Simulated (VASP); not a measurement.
Here is a VASP 6.6.1 calculation.

The input INCAR:

```
SYSTEM = Al3GaN4
ALGO     = Normal         ! electronic algorithm
EDIFF    = 1E-8           ! SCF threshold, eV
ENCUT    = 600            ! plane-wave cutoff, eV
GGA      = CA             ! functional
IBRION   = 6              ! ionic algorithm
ISIF     = 3              ! what is computed and relaxed
ISMEAR   = 0              ! smearing method
LASPH    = .TRUE.         ! aspherical terms in the spheres
LCHARG   = .TRUE.         ! write CHGCAR
LREAL    = .FALSE.        ! projectors in reciprocal space
LWAVE    = .FALSE.        ! write WAVECAR
NELM     = 60             ! most SCF steps
NFREE    = 2            
NSW      = 1              ! ionic steps
POTIM    = 0.015          ! step
PREC     = Accurate       ! precision mode
SIGMA    = 0.01           ! smearing width, eV
```

File KPOINTS:

```
k-points
0
G
  6 6 6
  0 0 0
```

The input POSCAR:

```
Al3GaN4
1.0
    4.3701992198      0.0000000000      0.0000000000
    0.0000000000      4.3701992198      0.0000000000
    0.0000000000      0.0000000000      4.3701992198
Al Ga N
3 1 4
Direct
    0.5000000000      0.5000000000      0.0000000000
    0.5000000000      0.0000000000      0.5000000000
    0.0000000000      0.5000000000      0.5000000000
    0.0000000000      0.0000000000      0.0000000000
    0.7448926836      0.7448926836      0.2551073164
    0.7448926836      0.2551073164      0.7448926836
    0.2551073164      0.7448926836      0.7448926836
    0.2551073164      0.2551073164      0.2551073164
```

Potentials or basis: VASP PAW LDA potentials, release 64 (Al, Ga_d, N).

Run with:

```sh
$ cat potpaw_LDA.64/Al/POTCAR potpaw_LDA.64/Ga_d/POTCAR potpaw_LDA.64/N/POTCAR > POTCAR
$ mpirun -np 1 vasp_std > vasp.out
```

Task: Predict the elastic constants C11, C12, C44.

Result: 298, 166, 179 GPa.

Task: Estimate the Voigt bulk modulus.

Result: 210 GPa.

Task: Predict the highest phonon frequency at Γ, LO-TO splitting left out.

Result: 720 cm⁻¹.

Clamped-ion elastic tensor (GPa):
```
298 166 166   0   0   0
166 298 166   0   0   0
166 166 298   0   0   0
  0   0   0 229   0   0
  0   0   0   0 229   0
  0   0   0   0   0 229
```

The LDA elastic-constant run behind this (8 atoms in its input) took 74 min (wall time) on one MPI rank of virtual AMD Turin. The host was shared with other jobs, which can slow a run.
